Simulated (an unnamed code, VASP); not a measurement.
**As: VASP beside the unnamed code**

```
As
1.0
     1.82364   -5.54408    0.00000
     1.82364    5.54408    0.00000
     0.00000    0.00000    4.62502
As
4
Cartesian
  1.8236 4.3524 0.3237
  1.8236 -1.1917 1.9888
  1.8236 -4.3524 4.3013
  1.8236 1.1917 2.6363
```

Alike in both runs: task relaxation of cell and atoms; functional r2SCAN; dispersion D3(BJ); k mesh 12 × 12 × 10; occupations gaussian, width 0.1 eV; no spin polarisation.

|  | VASP | unnamed code |
| --- | --- | --- |
| version | VASP 6.6.1 | unnamed code |
| potentials or method | VASP PAW PBE potentials, release 64 (As) | scalar-relativistic, plane waves, PAW |
| plane-wave cutoff (eV) | 600 | 500 |
| valence electrons in the cell | 20 | 60 |

The unnamed code gave:

```
relaxed volume (Å³/atom)                                                      : 23.38
relaxed length of the cell vector where the two differ most in proportion (Å) : 4.624
```

Estimate VASP's values.

relaxed volume (Å³/atom): 23.35; relaxed length of the cell vector where the two differ most in proportion (Å): 4.618.

VASP's potentials were made for PBE, not for r2SCAN. VASP's potentials hold 20 valence electrons a cell and the unnamed code's 60, so a difference there can come from the potentials and not from the codes. The unnamed code's warnings: dispersion damping borrowed.

Cost of the runs:

|  | VASP | unnamed code |
| --- | --- | --- |
| wall time | not given | 57 s |
| run on | 4 cores (one MPI rank each) | 4 threads |
| processor | Intel Xeon 6975P-C (Granite Rapids) | Intel Xeon Platinum 8488C (Sapphire Rapids) |
| launch command | `mpirun -np 4 vasp_std > vasp.out` | `dft run input.yaml --threads 4 --pin off --max-ram 10240MiB --backend cpu --events-out ev --progress --plain --runs-dir out` |

Each run was timed once on a host shared with other jobs, which can slow it. The unnamed code's time covers its whole relaxation, of 4 steps. The unnamed code was a development build.
